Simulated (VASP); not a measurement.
# PrScO in VASP: further runs

The runs below take PrScO through relaxation of cell and atoms, single point, with PBE.

All numbers are computed with VASP 6.6.1; they aren't measurements. Logs are shortened: lines on timing, memory, paths and dates and some standing lists are left out, and cuts for length are marked.

## 1. The cell of the first run

It takes space group Amm2 (No. 38, orthorhombic). The conventional cell has a = 5.685 Å, b = 3.530 Å, c = 6.280 Å, α = 90.00°, β = 90.00°, γ = 90.00°. Within 3.7 Å of Pr (site symmetry mm2) lie 2 O at 2.84 Å and 6 Sc at 3.51 to 3.52 Å and 6 Pr at 3.53 to 3.60 Å. Within 2.7 Å of Sc (site symmetry mm2) lie 3 O at 2.06 to 2.07 Å. O (site symmetry mm2) has 3 Sc at 2.06 to 2.07 Å within 2.7 Å.

The cell was generated, and may not be a known phase.

## 2. Relaxation of cell and atoms, PBE

INCAR

```
SYSTEM = PrScO
ALGO     = Normal         ! electronic algorithm
EDIFF    = 1E-6           ! SCF threshold, eV
EDIFFG   = -0.01          ! ionic threshold
ENCUT    = 600            ! plane-wave cutoff, eV
GGA      = PE             ! functional
IBRION   = 2              ! ionic algorithm
ISIF     = 3              ! what is computed and relaxed
ISMEAR   = 0              ! smearing method
LASPH    = .TRUE.         ! aspherical terms in the spheres
LCHARG   = .FALSE.        ! write CHGCAR
LREAL    = .FALSE.        ! projectors in reciprocal space
LWAVE    = .FALSE.        ! write WAVECAR
NELM     = 80             ! most SCF steps
NSW      = 100            ! ionic steps
PREC     = Accurate       ! precision mode
SIGMA    = 0.1            ! smearing width, eV
```

KPOINTS

```
k-points
0
G
  6 12 12
  0 0 0
```

POSCAR

```
PrScO
1.0
    5.6846462153      0.0000000000      0.0000000000
    0.0000000000      1.7650257120      3.1398974462
    0.0000000000     -1.7650257120      3.1398974462
Pr Sc O
1 1 1
Direct
    0.0000000000      0.0387917818      0.0387917818
    0.5000000000      0.7115819002      0.7115819002
    0.5000000000      0.0413315429      0.0413315429
```

Potentials or basis: VASP PAW PBE potentials, release 64 (Pr, Sc_sv, O).

Launch:

```console
$ cat potpaw_PBE.64/Pr/POTCAR potpaw_PBE.64/Sc_sv/POTCAR potpaw_PBE.64/O/POTCAR > POTCAR
$ mpirun -np 1 vasp_std > vasp.out
```

OUTCAR:

```text
SYSTEM = PrScO
   EDIFF = 1E-6
   EDIFFG = -0.01
   ENCUT = 600
   GGA = PE
   IBRION = 2
   ISIF = 3
   ISMEAR = 0
   LASPH = .TRUE.
   LREAL = .FALSE.
   NELM = 80
   NSW = 100
   PREC = Accurate

 ion  position               nearest neighbor table
   1  0.000  0.039  0.039-
   2  0.500  0.712  0.712-   3 2.06   3 2.06   3 2.07
   3  0.500  0.041  0.041-   2 2.06   2 2.06   2 2.07

  LATTYP: Found a base centered orthorhombic cell.
 ALAT       =     3.5300514240
 B/A-ratio  =     1.7789528078
 C/A-ratio  =     1.6103579049

  Lattice vectors:

 A1 = (   0.0000000000,   1.7650257120,  -3.1398974462)
 A2 = (   0.0000000000,   1.7650257120,   3.1398974462)
 A3 = (   5.6846462153,   0.0000000000,   0.0000000000)

Analysis of symmetry for initial positions (statically):
=====================================================================
 Subroutine PRICEL returns:
 Original cell was already a primitive cell.

 Routine SETGRP: Setting up the symmetry group for a
 base centered orthorhombic supercell.

 Subroutine GETGRP returns: Found  4 space group operations
 (whereof  4 operations were pure point group operations)
 out of a pool of  8 trial point group operations.

The static configuration has the point symmetry C_2v.

Analysis of symmetry for dynamics (positions and initial velocities):
=====================================================================
 Subroutine PRICEL returns:
 Original cell was already a primitive cell.

 Routine SETGRP: Setting up the symmetry group for a
 base centered orthorhombic supercell.

 Subroutine GETGRP returns: Found  4 space group operations
 (whereof  4 operations were pure point group operations)
 out of a pool of  8 trial point group operations.

The dynamic configuration has the point symmetry C_2v.

 Subroutine INISYM returns: Found  4 space group operations
 (whereof  4 operations are pure point group operations),
 and found     1 'primitive' translations

----------------------------------------------------------------------------------------

                                     Primitive cell

  volume of cell :      63.0086

  direct lattice vectors                    reciprocal lattice vectors
     5.684646215  0.000000000  0.000000000     0.175912442  0.000000000  0.000000000
     0.000000000  1.765025712  3.139897446     0.000000000  0.283281992  0.159240870
     0.000000000 -1.765025712  3.139897446     0.000000000 -0.283281992  0.159240870

  length of vectors
     5.684646215  3.601981640  3.601981640     0.175912442  0.324971294  0.324971294

  position of ions in fractional coordinates (direct lattice)
     0.000000000  0.038791782  0.038791782
     0.500000000  0.711581900  0.711581900
     0.500000000  0.041331543  0.041331543

  ion indices of the primitive-cell ions
   primitive index   ion index
                 1           1
                 2           2
                 3           3

----------------------------------------------------------------------------------------

 KPOINTS: k-points

Automatic generation of k-mesh.
 Grid dimensions read from file:
 generate k-points for:    6   12   12

 Generating k-lattice:

  Cartesian coordinates                     Fractional coordinates (reciprocal lattice)
     0.029318740  0.000000000  0.000000000     0.166666667  0.000000000  0.000000000
     0.000000000  0.023606833  0.013270072     0.000000000  0.083333333 -0.000000000
     0.000000000 -0.023606833  0.013270072     0.000000000 -0.000000000  0.083333333

  Length of vectors
     0.029318740  0.027080941  0.027080941

  Shift w.r.t. Gamma in fractional coordinates (k-lattice)
     0.000000000  0.000000000  0.000000000

 Subroutine IBZKPT returns following result:
 ===========================================

 Found    172 irreducible k-points:

 Following reciprocal coordinates:
            Coordinates               Weight
  0.000000  0.000000  0.000000      1.000000
  0.166667  0.000000  0.000000      2.000000
  0.333333  0.000000  0.000000      2.000000
  0.500000  0.000000  0.000000      1.000000
  0.000000  0.083333 -0.000000      4.000000
  0.166667  0.083333 -0.000000      8.000000
[... 16 lines left out ...]
  0.333333  0.416667 -0.000000      8.000000
  0.500000  0.416667 -0.000000      4.000000
 [... further k-points ...]
   k-points           NKPTS =    172   k-points in BZ     NKDIM =    172   number of bands    NBANDS=     19
   number of dos      NEDOS =    301   number of ions     NIONS =      3
   total plane-waves  NPLWV =  43200
   dimension x,y,z NGX =    48 NGY =   30 NGZ =   30
   dimension x,y,z NGXF=    96 NGYF=   60 NGZF=   60
   ions per type =               1   1   1
   NGX,Y,Z   is equivalent  to a cutoff of  14.04, 13.85, 13.85 a.u.
   NGXF,Y,Z  is equivalent  to a cutoff of  28.07, 27.69, 27.69 a.u.
 SYSTEM =  PrScO
   PREC   = accura    normal or accurate (medium, high low for compatibility)
   ISTART =      0    job   : 0-new  1-cont  2-samecut
   ICHARG =      2    charge: 1-file 2-atom 10-const
   ISPIN  =      1    spin polarized calculation?
   LNONCOLLINEAR =      F non collinear calculations
   LSORBIT =      F    spin-orbit coupling
   LASPH  =      T    aspherical Exc in radial PAW
   ENCUT  =  600.0 eV  44.10 Ry    6.64 a.u.  11.35  7.19  7.19*2*pi/ulx,y,z
   NELM   =     80;   NELMIN=  2; NELMDL= -5     # of ELM steps
   EDIFF  = 0.1E-05   stopping-criterion for ELM
   LREAL  =      F    real-space projection
   EDIFFG = -.1E-01   stopping-criterion for IOM
   NSW    =    100    number of steps for IOM
   IBRION =      2    ionic relax: 0-MD 1-quasi-New 2-CG
   NFREE  =      1    steps in history (QN), initial steepest desc. (CG)
   ISIF   =      3    stress and relaxation
   ISYM   =      2    0-nonsym 1-usesym 2-fastsym
   POTIM  = 0.5000    time-step for ionic-motion
   TEBEG  =    0.0;   TEEND  =   0.0 temperature during run
   PSTRESS=    0.0 pullay stress
   NELECT =      30.0000    total number of electrons
   NUPDOWN=      -1.0000    fix difference up-down
   EMIN   =  10.00;   EMAX   =-10.00  energy-range for DOS
   EFERMI =   0.00;   METHOD = LEGACY
   ISMEAR =     0;   SIGMA  =   0.10  broadening in eV -4-tet -1-fermi 0-gaus
   EFERMI_NEDOS =   21; number of points for ismear=-14 and -15
   IALGO  =     38    algorithm
   IMIX   =      4    mixing-type and parameters
     AMIX     =   0.40;   BMIX     =  1.00
     AMIX_MAG =   1.60;   BMIX_MAG =  1.00
  volume/ion in A,a.u.               =      21.00       141.73
  Fermi-wavevector in a.u.,A,eV,Ry     =   1.278347  2.415725 22.234231  1.634170
  Thomas-Fermi vector in A             =   2.410894
   LORBIT       =      0    0 simple, 1 ext, 2 COOP (PROOUT), +10 PAW based schemes
   GGA     = PE    functional components
   LHFCALC =     F    Hartree Fock is set to
   AEXX    =    0.0000 exact exchange contribution
   IVDW    =     0    specifies the selected vdW correction
   LEPSILON=     F    determine dielectric tensor
   LRPA    =     F    only Hartree local field effects (RPA)
 conjugate gradient relaxation of ions
 non-spin polarized calculation
 Gauss-broadening in eV      SIGMA  =   0.10
  energy-cutoff  :      600.00
  volume of cell :       63.01
 maximum number of plane-waves:      2122
 NGX is ok and might be reduce to    48
   NGX = 23   NGY = 15   NGZ = 15

--------------------------------------- Ionic step        1  -------------------------------------------

 number of electron      30.0000004 magnetization

 Free energy of the ion-electron system (eV)
  ---------------------------------------------------
  ext. energy  EPLUGINS =         0.00000000
  ---------------------------------------------------
  free energy    TOTEN  =       -21.71927715 eV

  energy without entropy =      -21.65546930  energy(sigma->0) =      -21.68737323

------------------------ aborting loop because EDIFF is reached ----------------------------------------

  FORCE on cell =-STRESS in cart. coord.  units (eV):
  Direction    XX          YY          ZZ          XY          YZ          ZX
  --------------------------------------------------------------------------------------
  -------------------------------------------------------------------------------------
  Total       -1.3936808     -1.5634431     -1.9725163      0.0000000      0.0000000      0.0000000
  in kB      -35.4383892    -39.7550891    -50.1569646      0.0000000      0.0000000      0.0000000
  external PRESSURE =     -41.7834810 kB  Pullay stress =       0.0000000 kB
[... 92 lines left out ...]
  FREE ENERGIE OF THE ION-ELECTRON SYSTEM (eV)
  ---------------------------------------------------
  free  energy   TOTEN  =       -21.7677543393 eV

  energy  without entropy=      -21.7108738238  energy(sigma->0) =      -21.73931408

[... ionic steps 4 to 29 ...]

--------------------------------------- Ionic step       30  -------------------------------------------

 number of electron      29.9999996 magnetization

------------------------ aborting loop because EDIFF is reached ----------------------------------------

  FORCE on cell =-STRESS in cart. coord.  units (eV):
  Direction    XX          YY          ZZ          XY          YZ          ZX
  --------------------------------------------------------------------------------------
  -------------------------------------------------------------------------------------
  Total        0.0310387      0.0400770      0.0257450      0.0000000      0.0000000      0.0000000
  in kB        0.8415425      1.0865974      0.6980177      0.0000000      0.0000000      0.0000000
  external PRESSURE =       0.8753859 kB  Pullay stress =       0.0000000 kB
[... 59 lines left out ...]
  energy  without entropy=      -21.7191769432  energy(sigma->0) =      -21.74639524

--------------------------------------- Ionic step       32  -------------------------------------------

 number of electron      29.9999996 magnetization

 Free energy of the ion-electron system (eV)
  ---------------------------------------------------
  ext. energy  EPLUGINS =         0.00000000
  ---------------------------------------------------
  free energy    TOTEN  =       -21.77361387 eV

  energy without entropy =      -21.71917265  energy(sigma->0) =      -21.74639326

 E-fermi :   6.1184     XC(G=0): -10.5410

 val. band max:        6.1174969544   @ k =   0.5000  -0.4167   0.4167
 cond. band min:       6.1218041236   @ k =   0.3333  -0.2500   0.0833
 fundamental gap:      0.0043071692
 Fermi energy:         6.1184070960

 k-point     1 :       0.0000    0.0000    0.0000
  band No.  band energies     occupation
      1     -43.5130      2.00000
      2     -29.6042      2.00000
      3     -22.1708      2.00000
      4     -22.1701      2.00000
      5     -22.1370      2.00000
      6     -13.7254      2.00000
[... 11 lines left out ...]
     18       6.4996      0.00000
     19       6.5007      0.00000
[... 489 lines left out ...]
      3     -22.5683      2.00000
      4     -22.2307      2.00000
      5     -22.1055      2.00000
      6     -13.3897      2.00000
[... 11 lines left out ...]
     18       6.4038      0.00005
     19       6.4288      0.00001

 [... further k-points ...]

------------------------ aborting loop because EDIFF is reached ----------------------------------------

  FORCE on cell =-STRESS in cart. coord.  units (eV):
  Direction    XX          YY          ZZ          XY          YZ          ZX
  --------------------------------------------------------------------------------------
  -------------------------------------------------------------------------------------
  Total        0.0234685      0.0218275      0.0203666      0.0000000      0.0000000      0.0000000
  in kB        0.6361723      0.5916880      0.5520888      0.0000000      0.0000000      0.0000000
  external PRESSURE =       0.5933164 kB  Pullay stress =       0.0000000 kB
[... 18 lines left out ...]
  FREE ENERGIE OF THE ION-ELECTRON SYSTEM (eV)
  ---------------------------------------------------
  free  energy   TOTEN  =       -21.7736138750 eV

  energy  without entropy=      -21.7191726531  energy(sigma->0) =      -21.74639326

 reached required accuracy - stopping structural energy minimisation
```

It took 46 min on 1 thread of Intel Xeon 6975P-C (Granite Rapids), shared host; peak memory 0.48 GiB.

Results:

```yaml
Free_energy: -21.7736 eV
Relaxed_volume: 19.70 Å³/atom
Relaxed_cell: a = 5.504 Å, b = 3.522 Å, c = 3.522 Å, α = 59.94°, β = 90.00°, γ = 90.00°
Space_group_after_relaxing_to_0.1_Å: P-6m2 (No. 187)
Energy_gained_by_relaxing: 18.1 meV/atom
Ionic_steps: 32
Pressure_after_relaxing: 0.1 GPa
Largest_force_after_relaxing: 0.008 eV/Å
Band_gap_on_the_k_mesh: zero (bands 15 and 16 overlap by 0.08 eV)
```

Forces on the atoms (eV/Å):
```
Pr   0.000  0.000  0.001
Sc   0.000  0.000 -0.008
O    0.000  0.000  0.007
```

Step by step:
```tsv
step	energy change (eV)	largest force (eV/Å)	pressure (GPa)	volume (Å³)
1	0.0000	0.0138	-4.18	63.01
2	-0.0393	0.0483	2.08	58.14
3	-0.0485	0.0220	-0.08	59.55
4	-0.0520	0.0374	-0.07	59.33
5	-0.0535	0.0601	-0.24	58.99
6	-0.0536	0.0584	0.23	59.01
7	-0.0533	0.0482	0.06	59.17
8	-0.0536	0.0554	0.14	59.06
9	-0.0536	0.0178	-0.18	59.22
10	-0.0537	0.0273	-0.06	59.15
11	-0.0537	0.0207	-0.10	59.17
12	-0.0538	0.0174	-0.07	59.13
13	-0.0540	0.0550	0.11	59.06
14	-0.0540	0.0500	0.07	59.06
15	-0.0542	0.0364	0.00	59.07
16	-0.0542	0.0236	0.02	59.09
17	-0.0542	0.0233	0.03	59.09
18	-0.0543	0.0193	0.07	59.10
19	-0.0543	0.0126	0.19	59.14
20	-0.0543	0.0121	-0.04	59.21
21	-0.0543	0.0094	-0.27	59.19
22	-0.0543	0.0072	-0.45	59.16
23	-0.0543	0.0101	-0.25	59.15
24	-0.0543	0.0107	-0.23	59.14
25	-0.0543	0.0116	-0.19	59.14
26	-0.0543	0.0102	-0.16	59.14
27	-0.0543	0.0074	-0.15	59.13
28	-0.0543	0.0076	-0.17	59.11
29	-0.0543	0.0182	0.02	59.07
30	-0.0543	0.0109	0.09	59.09
31	-0.0543	0.0082	0.08	59.10
32	-0.0543	0.0080	0.06	59.10
```

Final structure:
```cif
data_structure
_symmetry_space_group_name_H-M 'P 1'
_symmetry_Int_Tables_number 1
_cell_length_a 5.5041
_cell_length_b 3.5224
_cell_length_c 3.5224
_cell_angle_alpha 59.936
_cell_angle_beta 90.000
_cell_angle_gamma 90.000
_cell_volume 59.10
loop_
_atom_site_label
_atom_site_type_symbol
_atom_site_fract_x
_atom_site_fract_y
_atom_site_fract_z
_atom_site_occupancy
Pr1 Pr 0.00000 0.04146 0.04146 1
Sc1 Sc 0.50000 0.70862 0.70862 1
O1 O 0.50000 0.04163 0.04163 1
```

Levels at points of the mesh, in eV from the Fermi level:
```
           k point  band 13  band 14  band 15  band 16  band 17  band 18
(0.00, 0.00, 0.00)    -2.97    -0.14    -0.07     0.13     0.14     0.38
(0.50, 0.00, 0.00)    -1.98    -0.49    -0.11     0.19     0.19     0.31
(0.00, 0.50, 0.00)    -1.43    -0.93    -0.01     0.10     0.24     0.29
(0.50, 0.50, 0.00)    -1.12    -1.07    -0.07     0.07     0.19     0.27
(0.00, 0.50, 0.50)    -1.42    -0.93    -0.01     0.10     0.24     0.29
(0.50, 0.50, 0.50)    -1.13    -1.07    -0.07     0.07     0.19     0.27
```

Caveat: spin-orbit coupling is left out, which moves the levels of the heavy elements; the run has no spin polarisation; semilocal functionals describe open f shells poorly, which spoils levels, moments and volumes.

## 3. Single point, PBE

This run uses another cell than the first one, of 22.43 Å³/atom.

INCAR

```
PREC = Accurate ; ENCUT = 600
EDIFF = 1E-6 ; ISMEAR = 0
SIGMA = 0.2 ; LREAL = F
LASPH = T ; NELM = 200
ALGO = Normal ; ISIF = 2
LWAVE = F ; LCHARG = F
GGA = PE ; NBANDS = 22
GGA_COMPAT = F ; LMAXMIX = 6
```

KPOINTS

```
regular mesh
0
Gamma
  5 5 5
```

POSCAR

```
PrScO
1.0
    4.2266567757      0.0000000029      0.0000000000
   -2.1133283904      3.6603921394      0.0000000000
    0.0000000000      0.0000000000      4.3493451936
Pr Sc O
1 1 1
Direct
    0.3333333333      0.6666666667      0.5071310804
    0.0000000000      0.0000000000      1.0063452296
    0.0000000000      0.0000000000      0.5070274900
```

Potentials or basis: VASP PAW PBE potentials, release 64 (Pr, Sc_sv, O).

Launch:

```console
$ cat potpaw_PBE.64/Pr/POTCAR potpaw_PBE.64/Sc_sv/POTCAR potpaw_PBE.64/O/POTCAR > POTCAR
$ mpirun -np 1 vasp_std > vasp.out
```

Run time: 67 s. Hardware: 1 thread of Intel Xeon 8481C, shared host; peak memory 0.23 GiB.

It converged, with:

```
Free energy            : -21.2882 eV
Pressure               : -3.2 GPa
Largest force          : 0.033 eV/Å
Band gap on the k mesh : zero (bands 15 and 16 overlap by 0.24 eV)
```

Forces on the atoms (eV/Å):
```
Pr   0.000  0.000 -0.015
Sc   0.000  0.000  0.033
O    0.000  0.000 -0.018
```

Stress tensor (GPa, compression positive):
```
-5.52  0.00  0.00
 0.00 -5.52  0.00
 0.00  0.00  1.40
```

Levels at points of the mesh, in eV from the Fermi level:
| k point | band 12 | band 13 | band 14 | band 15 | band 16 | band 17 |
| --- | --- | --- | --- | --- | --- | --- |
| (0.00, 0.00, 0.00) | -4.87 | -3.40 | -0.14 | -0.14 | -0.02 | 0.03 |

Caveat: the stress differs along the axes, from -6 to 1 GPa; spin-orbit coupling is left out, which moves the levels of the heavy elements; the run has no spin polarisation; semilocal functionals describe open f shells poorly, which spoils levels, moments and volumes. With open d or f shells a metallic result of PBE can be an artefact of self-interaction; +U or a hybrid may open a gap.
